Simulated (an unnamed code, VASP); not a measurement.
**TaH: VASP beside the unnamed code**

Contents of POSCAR:

```
TaH
1.0
    1.4241810000      2.4667510000      0.0000000000
   -1.4241810000      2.4667510000      0.0000000000
    0.0000000000      0.0000000000      2.7950390000
H Ta
1 1
Direct
    0.0000000000      0.0000000000      0.0000000000
    0.3333000000      0.3334000000      0.5000000000
```

File INCAR.step1:

```
SYSTEM = TaH
  PREC = Accurate
  ENCUT = 550
  ISMEAR = 0
  SIGMA = 0.0127
  LREAL = .False.
  LASPH = .True.
  NELM = 120
  NBANDS = 13
  GGA = PE
  ALGO = Normal
  EDIFF = 1E-5
  LWAVE = .True.
  LCHARG = .False.
  GGA_COMPAT = .False.
```

The input INCAR.step2:

```
SYSTEM = TaH
  PREC = Accurate
  ENCUT = 550
  EDIFF = 1E-6
  ISMEAR = 0
  SIGMA = 0.0127
  LREAL = .False.
  LASPH = .True.
  NELM = 120
  ALGO = Normal
  ISIF = 2
  LWAVE = .False.
  LCHARG = .False.
  METAGGA = R2SCAN
  LMIXTAU = .True.
  NBANDS = 13
  ISTART = 1
  GGA_COMPAT = .False.
```

Contents of KPOINTS:

```
Automatic mesh
0
Gamma
  10 10 9
  0 0 0
```

Input for the unnamed code:

```yaml
crystal:
  lattice:
    - [1.424181, 2.466751, 0.0]
    - [-1.424181, 2.466751, 0.0]
    - [0.0, 0.0, 2.795039]
  atoms:
    - { symbol: H, position: [0.0, 0.0, 0.0] }
    - { symbol: Ta, position: [0.3333, 0.3334, 0.5] }
  symmetry: { tolerance: 0.0003 }
kpoints:
  mp_grid: { grid: [10, 10, 9], shift: [0, 0, 0] }
  band_path:
    path:
      - [0.0, 0.0, 0.0]
      - [0.49999989, 0.50000004, 0.0]
      - [0.33333326, 0.66666681, 0.0]
      - [0.0, 0.0, 0.0]
      - [0.0, 0.0, 0.5]
      - [0.49999989, 0.50000004, 0.5]
      - [0.33333326, 0.66666681, 0.5]
      - [0.0, 0.0, 0.5]
      - [0.49999989, 0.50000004, 0.5]
      - [0.49999989, 0.50000004, 0.0]
      - [0.33333326, 0.66666681, 0.5]
    npoints: 6
magnetization:
  spin_polarized: false
scf:
  occupations: { method: gaussian, width: 0.0127 }
  lower_state_search: "off"
  max_iter: 200
hamiltonian:
  pseudopotentials: { kind: paw }
  xc: r2scan
basis:
  ecutwfc: 500
  fft_grid_basis: typed
output:
  forces: true
  stress: true
  eigenvalues: true
  bader: true
  populations: true
  elf: true
  write_potential: true
  volumetric_format: npy
  dos:
    e_range: [-12, 8]
    de: 0.05
    projected: { site_lists: { H: [H], Ta: [Ta] } }
checkpoint:
  read: saved_state
```

Alike in both runs: task single point; functional r2SCAN; k mesh 10 × 10 × 9; occupations gaussian, width 0.0127 eV; no spin polarisation.

|  | VASP | unnamed code |
| --- | --- | --- |
| version | VASP 6.6.1 | unnamed code |
| potentials or method | VASP PAW PBE potentials, release 64 (H, Ta_pv) | PAW plane waves |
| plane-wave cutoff (eV) | 550 | 500 |
| valence electrons in the cell | 12 | 14 |

The unnamed code gave:

* pressure (GPa): 14.1
* traceless stress, the component that is largest in VASP (GPa): -11.62

**Question.** Estimate VASP's values.

**Answer.** Pressure (GPa): 15.1; traceless stress, the component that is largest in VASP (GPa): -11.60.

VASP's potentials were made for PBE, not for r2SCAN. With one functional, cell and mesh, what is left measures potentials, basis and numerics. VASP's potentials hold 12 valence electrons a cell and the unnamed code's 14, so a difference there can come from the potentials and not from the codes. The unnamed code's warnings: structure snapped to symmetry.

Neither program's run includes spin-orbit coupling.
